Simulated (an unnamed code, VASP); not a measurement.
# Pt in VASP and in the unnamed code

```
CELL_PARAMETERS angstrom
1.98506 1.98506 0.00000
-1.98506 1.98506 0.00000
0.00000 0.00000 3.97011
ATOMIC_POSITIONS crystal
Pt 0.00000 0.00000 0.00000
Pt 0.50000 0.50000 0.50000
```

Alike in both runs: task single point; functional PBE; k mesh 18 × 18 × 14; occupations gaussian, width 0.1 eV; no spin polarisation.

|  | VASP | unnamed code |
| --- | --- | --- |
| version | VASP 6.6.1 | unnamed code |
| potentials or method | VASP PAW PBE potentials, release 64 (Pt) | scalar-relativistic, plane waves, PAW |
| plane-wave cutoff (eV) | 520 | 420 |
| valence electrons in the cell | 20 | 36 |

|  | VASP | unnamed code | unnamed code less VASP |
| --- | --- | --- | --- |
| gap on the k mesh at the Fermi level (eV) | none | none | - |
| pressure (GPa) | -0.5 | 0.0 | +0.48 |

A gap of «none» marks a metal or a gap that the smearing closes. VASP's potentials hold 20 valence electrons a cell and the unnamed code's 36, so a difference there can come from the potentials and not from the codes.

Spin-orbit coupling is off throughout.

Run times:

- unnamed code: 11 s of wall time on 1 thread of an Arm Neoverse V2, started by `dft run input.yaml --threads 1 --pin off --max-ram 2560MiB --backend cpu --events-out ev --progress --plain --runs-dir out`.

Each run was timed once on a shared host, so it is rough. A run may also have computed things that aren't shown. The unnamed code was a development build.
